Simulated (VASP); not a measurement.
# CdSe (P6_3mc) in VASP: relaxation of shape and atoms at fixed volume with r2SCAN

Aim: the relaxation of shape and atoms at fixed volume of CdSe with r2SCAN.

All numbers are computed with VASP 6.6.1; they aren't measurements. Logs are shortened: lines on timing, memory, paths and dates and some standing lists are left out, and cuts for length are marked.

### 1 The cell of the first run

It takes space group P6_3mc (No. 186, hexagonal). Conventional cell: a = 4.425 Å, b = 4.425 Å, c = 7.216 Å, α = 90.00°, β = 90.00°, γ = 120.00°. Within 3.6 Å of Cd (site symmetry 3m) lie 4 Se at 2.71 Å. Within 3.6 Å of Se (site symmetry 3m) lie 4 Cd at 2.71 Å.

### 2 Relaxation of shape and atoms at fixed volume, r2SCAN (30.60 Å³/atom)

File POSCAR:

```
CdSe
1.0
    4.4252032908      0.0000000000      0.0000000000
   -2.2126016454      3.8323384667      0.0000000000
    0.0000000000      0.0000000000      7.2163652244
Cd Se
2 2
Direct
    0.3333333333      0.6666666667      0.0045326091
    0.6666666667      0.3333333333      0.5045326091
    0.3333333333      0.6666666667      0.3804673909
    0.6666666667      0.3333333333      0.8804673909
```

File INCAR.step1:

```
ALGO = Normal
EDIFF = 1E-4
ENCUT = 600
GGA = PE
ISMEAR = 0
LASPH = T
LCHARG = F
LREAL = F
LWAVE = T
NELM = 80
PREC = Accurate
SIGMA = 0.02
```

File INCAR.step2:

```
ALGO = Normal
EDIFF = 1E-7
EDIFFG = -0.01
ENCUT = 600
IBRION = 2
ISIF = 4
ISMEAR = 0
ISTART = 1
LASPH = T
LCHARG = F
LMIXTAU = T
LREAL = F
LWAVE = F
METAGGA = R2SCAN
NELM = 80
NSW = 50
PREC = Accurate
SIGMA = 0.02
```

File KPOINTS:

```
k-points
0
Gamma
  9 9 4
```

Potentials or basis: VASP PAW PBE potentials, release 64 (Cd, Se).

Started as:

```console
> cat potpaw_PBE.64/Cd/POTCAR potpaw_PBE.64/Se/POTCAR > POTCAR
> cp INCAR.step1 INCAR
> mpirun -np 1 vasp_std > vasp.out
> cp INCAR.step2 INCAR
> mpirun -np 1 vasp_std > vasp.out
```

OUTCAR:

```text
EDIFF = 1E-7
   EDIFFG = -0.01
   ENCUT = 600
   IBRION = 2
   ISIF = 4
   ISMEAR = 0
   ISTART = 1
   LASPH = T
   LREAL = F
   METAGGA = R2SCAN
   NELM = 80
   NSW = 50
   PREC = Accurate

 ion  position               nearest neighbor table
   1  0.333  0.667  0.005-   4 2.71   4 2.71   4 2.71   3 2.71
   2  0.667  0.333  0.505-   3 2.71   3 2.71   3 2.71   4 2.71
   3  0.333  0.667  0.380-   2 2.71   2 2.71   2 2.71   1 2.71
   4  0.667  0.333  0.880-   1 2.71   1 2.71   1 2.71   2 2.71

  LATTYP: Found a hexagonal cell.
 ALAT       =     4.4252032908
 C/A-ratio  =     1.6307420813

  Lattice vectors:

 A1 = (   4.4252032908,   0.0000000000,   0.0000000000)
 A2 = (  -2.2126016454,   3.8323384667,   0.0000000000)
 A3 = (   0.0000000000,   0.0000000000,   7.2163652244)

Analysis of symmetry for initial positions (statically):
=====================================================================
 Subroutine PRICEL returns:
 Original cell was already a primitive cell.

 Routine SETGRP: Setting up the symmetry group for a
 hexagonal supercell.

 Subroutine GETGRP returns: Found 12 space group operations
 (whereof  6 operations were pure point group operations)
 out of a pool of 24 trial point group operations.

The static configuration has the point symmetry C_3v.
 The point group associated with its full space group is C_6v.

Analysis of symmetry for dynamics (positions and initial velocities):
=====================================================================
 Subroutine PRICEL returns:
 Original cell was already a primitive cell.

 Routine SETGRP: Setting up the symmetry group for a
 hexagonal supercell.

 Subroutine GETGRP returns: Found 12 space group operations
 (whereof  6 operations were pure point group operations)
 out of a pool of 24 trial point group operations.

The dynamic configuration has the point symmetry C_3v.
 The point group associated with its full space group is C_6v.

 Subroutine INISYM returns: Found 12 space group operations
 (whereof  6 operations are pure point group operations),
 and found     1 'primitive' translations

----------------------------------------------------------------------------------------

                                     Primitive cell

  volume of cell :     122.3814

  direct lattice vectors                    reciprocal lattice vectors
     4.425203291  0.000000000  0.000000000     0.225978319  0.130468643  0.000000000
    -2.212601645  3.832338467  0.000000000     0.000000000  0.260937286  0.000000000
     0.000000000  0.000000000  7.216365224     0.000000000  0.000000000  0.138573918

  length of vectors
     4.425203291  4.425203291  7.216365224     0.260937286  0.260937286  0.138573918

  position of ions in fractional coordinates (direct lattice)
     0.333333333  0.666666667  0.004532609
     0.666666667  0.333333333  0.504532609
     0.333333333  0.666666667  0.380467391
     0.666666667  0.333333333  0.880467391

  ion indices of the primitive-cell ions
   primitive index   ion index
                 1           1
                 2           2
                 3           3
                 4           4

----------------------------------------------------------------------------------------

 KPOINTS: k-points

Automatic generation of k-mesh.
 Grid dimensions read from file:
 generate k-points for:    9    9    4

 Generating k-lattice:

  Cartesian coordinates                     Fractional coordinates (reciprocal lattice)
     0.025108702  0.014496516  0.000000000     0.111111111  0.000000000  0.000000000
     0.000000000  0.028993032  0.000000000     0.000000000  0.111111111  0.000000000
     0.000000000  0.000000000  0.034643479     0.000000000  0.000000000  0.250000000

  Length of vectors
     0.028993032  0.028993032  0.034643479

  Shift w.r.t. Gamma in fractional coordinates (k-lattice)
     0.000000000  0.000000000  0.000000000

 Subroutine IBZKPT returns following result:
 ===========================================

 Found     36 irreducible k-points:

 Following reciprocal coordinates:
            Coordinates               Weight
  0.000000  0.000000  0.000000      1.000000
  0.111111  0.000000  0.000000      6.000000
  0.222222 -0.000000  0.000000      6.000000
  0.333333  0.000000  0.000000      6.000000
  0.444444 -0.000000  0.000000      6.000000
  0.111111  0.111111  0.000000      6.000000
[... 16 lines left out ...]
  0.333333  0.222222  0.250000     24.000000
  0.333333  0.333333  0.250000      4.000000
 [... further k-points ...]
   k-points           NKPTS =     36   k-points in BZ     NKDIM =     36   number of bands    NBANDS=     22
   number of dos      NEDOS =    301   number of ions     NIONS =      4
   total plane-waves  NPLWV =  77760
   dimension x,y,z NGX =    36 NGY =   36 NGZ =   60
   dimension x,y,z NGXF=    72 NGYF=   72 NGZF=  120
   ions per type =               2   2
   NGX,Y,Z   is equivalent  to a cutoff of  13.52, 13.52, 13.82 a.u.
   NGXF,Y,Z  is equivalent  to a cutoff of  27.05, 27.05, 27.64 a.u.
 SYSTEM =  unknown system
   PREC   = accura    normal or accurate (medium, high low for compatibility)
   ISTART =      1    job   : 0-new  1-cont  2-samecut
   ICHARG =      0    charge: 1-file 2-atom 10-const
   ISPIN  =      1    spin polarized calculation?
   LNONCOLLINEAR =      F non collinear calculations
   LSORBIT =      F    spin-orbit coupling
   LASPH  =      T    aspherical Exc in radial PAW
   ENCUT  =  600.0 eV  44.10 Ry    6.64 a.u.   8.84  8.84 14.41*2*pi/ulx,y,z
   NELM   =     80;   NELMIN=  2; NELMDL=  0     # of ELM steps
   EDIFF  = 0.1E-06   stopping-criterion for ELM
   LREAL  =      F    real-space projection
   EDIFFG = -.1E-01   stopping-criterion for IOM
   NSW    =     50    number of steps for IOM
   IBRION =      2    ionic relax: 0-MD 1-quasi-New 2-CG
   NFREE  =      1    steps in history (QN), initial steepest desc. (CG)
   ISIF   =      4    stress and relaxation
   ISYM   =      2    0-nonsym 1-usesym 2-fastsym
   POTIM  = 0.5000    time-step for ionic-motion
   TEBEG  =    0.0;   TEEND  =   0.0 temperature during run
   PSTRESS=    0.0 pullay stress
   NELECT =      36.0000    total number of electrons
   NUPDOWN=      -1.0000    fix difference up-down
   EMIN   =  10.00;   EMAX   =-10.00  energy-range for DOS
   EFERMI =   0.00;   METHOD = LEGACY
   ISMEAR =     0;   SIGMA  =   0.02  broadening in eV -4-tet -1-fermi 0-gaus
   EFERMI_NEDOS =   21; number of points for ismear=-14 and -15
   IALGO  =     38    algorithm
   IMIX   =      4    mixing-type and parameters
     AMIX     =   0.40;   BMIX     =  1.00
     AMIX_MAG =   1.60;   BMIX_MAG =  1.00
  volume/ion in A,a.u.               =      30.60       206.47
  Fermi-wavevector in a.u.,A,eV,Ry     =   1.088772  2.057482 16.128693  1.185426
  Thomas-Fermi vector in A             =   2.224961
   LORBIT       =      0    0 simple, 1 ext, 2 COOP (PROOUT), +10 PAW based schemes
   METAGGA = R2SCAN    functional components
   LHFCALC =     F    Hartree Fock is set to
   AEXX    =    0.0000 exact exchange contribution
   IVDW    =     0    specifies the selected vdW correction
   LEPSILON=     F    determine dielectric tensor
   LRPA    =     F    only Hartree local field effects (RPA)
 conjugate gradient relaxation of ions
 non-spin polarized calculation
 Gauss-broadening in eV      SIGMA  =   0.02
  energy-cutoff  :      600.00
  volume of cell :      122.38
 maximum number of plane-waves:      4116
 NGX is ok and might be reduce to    36

 number of electron      36.0000011 magnetization

 Free energy of the ion-electron system (eV)
  ---------------------------------------------------
  ext. energy  EPLUGINS =         0.00000000
  ---------------------------------------------------
  free energy    TOTEN  =       -71.78333304 eV

  energy without entropy =      -71.78333304  energy(sigma->0) =      -71.78333304

 E-fermi :   0.1449     XC(G=0):  -9.0239

 val. band max:        0.0138567492   @ k =   0.0000   0.0000   0.0000
 cond. band min:       0.9674876076   @ k =   0.0000   0.0000   0.0000
 fundamental gap:      0.9536308584
 Fermi energy:         0.1449134871

 k-point     1 :       0.0000    0.0000    0.0000
  band No.  band energies     occupation
      1     -12.5591      2.00000
      2     -12.2450      2.00000
      3      -7.9077      2.00000
      4      -7.9027      2.00000
      5      -7.9027      2.00000
      6      -7.8452      2.00000
[... 14 lines left out ...]
     21       6.3773      0.00000
     22       6.3773      0.00000

 k-point     2 :       0.1111    0.0000    0.0000
  band No.  band energies     occupation
      1     -12.5271      2.00000
      2     -12.2304      2.00000
      3      -7.8981      2.00000
      4      -7.8913      2.00000
      5      -7.8740      2.00000
      6      -7.8305      2.00000
[... 14 lines left out ...]
     21       5.9558      0.00000
     22       6.5539      0.00000

 k-point     3 :       0.2222   -0.0000    0.0000
  band No.  band energies     occupation
      1     -12.4433      2.00000
      2     -12.1955      2.00000
      3      -7.8730      2.00000
      4      -7.8649      2.00000
      5      -7.8021      2.00000
      6      -7.7909      2.00000
[... 14 lines left out ...]
     21       5.5325      0.00000
     22       6.4335      0.00000
[... 476 lines left out ...]
 k-point    23 :       0.3333    0.2222    0.2500
  band No.  band energies     occupation
      1     -12.2097      2.00000
      2     -12.1608      2.00000
      3      -7.8235      2.00000
      4      -7.7945      2.00000
      5      -7.7520      2.00000
      6      -7.7297      2.00000
[... 14 lines left out ...]
     21       5.3739      0.00000
     22       5.9814      0.00000

 k-point    24 :       0.3333    0.3333    0.2500
  band No.  band energies     occupation
      1     -12.1736      2.00000
      2     -12.1736      2.00000
      3      -7.8249      2.00000
      4      -7.7660      2.00000
      5      -7.7660      2.00000
      6      -7.7253      2.00000
[... 14 lines left out ...]
     21       5.1081      0.00000
     22       6.7551      0.00000

 [... further k-points ...]

------------------------ aborting loop because EDIFF is reached ----------------------------------------

  FORCE on cell =-STRESS in cart. coord.  units (eV):
  Direction    XX          YY          ZZ          XY          YZ          ZX
  --------------------------------------------------------------------------------------
  -------------------------------------------------------------------------------------
  Total       -1.8948745     -1.8948745     -1.8961463      0.0000000      0.0000000      0.0000000
  in kB      -24.8070678    -24.8070678    -24.8237184      0.0000000      0.0000000      0.0000000
  external PRESSURE =     -24.8126180 kB  Pullay stress =       0.0000000 kB

 VOLUME and BASIS-vectors are now :
 -----------------------------------------------------------------------------
  energy-cutoff  :      600.00
  volume of cell :      122.38
      direct lattice vectors                 reciprocal lattice vectors
     4.425203291  0.000000000  0.000000000     0.225978319  0.130468643  0.000000000
    -2.212601645  3.832338467  0.000000000     0.000000000  0.260937286  0.000000000
     0.000000000  0.000000000  7.216365224     0.000000000  0.000000000  0.138573918

 POSITION                                       TOTAL-FORCE (eV/Angst)
 -----------------------------------------------------------------------------------
     -0.00000      2.55489      0.03271        -0.000000     -0.000000     -0.003238
      2.21260      1.27745      3.64089         0.000000      0.000000     -0.003238
     -0.00000      2.55489      2.74559        -0.000000     -0.000000      0.003238
      2.21260      1.27745      6.35377        -0.000000      0.000000      0.003238
 -----------------------------------------------------------------------------------
    total drift:                               -0.000000     -0.000000      0.002921

  FREE ENERGIE OF THE ION-ELECTRON SYSTEM (eV)
  ---------------------------------------------------
  free  energy   TOTEN  =       -71.7833330420 eV

  energy  without entropy=      -71.7833330420  energy(sigma->0) =      -71.78333304

 reached required accuracy - stopping structural energy minimisation
```

It took 3.1 min on 1 thread of Intel Xeon 6975P-C (Granite Rapids), shared host; peak memory 0.37 GiB.

What came out:

```yaml
Free_energy: -71.7833 eV
Pressure_after_relaxing: -2.5 GPa
Largest_force_after_relaxing: 0.003 eV/Å
Band_gap_on_the_k_mesh: 0.95 eV
```

Forces on the atoms (eV/Å):
```
Cd   0.000  0.000 -0.003
Cd   0.000  0.000 -0.003
Se   0.000  0.000  0.003
Se   0.000  0.000  0.003
```

Final structure:
```cif
data_structure
_symmetry_space_group_name_H-M 'P 1'
_symmetry_Int_Tables_number 1
_cell_length_a 4.4252
_cell_length_b 4.4252
_cell_length_c 7.2164
_cell_angle_alpha 90.000
_cell_angle_beta 90.000
_cell_angle_gamma 120.000
_cell_volume 122.38
loop_
_atom_site_label
_atom_site_type_symbol
_atom_site_fract_x
_atom_site_fract_y
_atom_site_fract_z
_atom_site_occupancy
Cd1 Cd 0.33333 0.66667 0.00453 1
Cd2 Cd 0.66667 0.33333 0.50453 1
Se1 Se 0.33333 0.66667 0.38047 1
Se2 Se 0.66667 0.33333 0.88047 1
```

Caveat: the relaxation stopped at its first step, so nothing moved; the PAW data sets were made with another functional, which shifts forces and pressure a little.
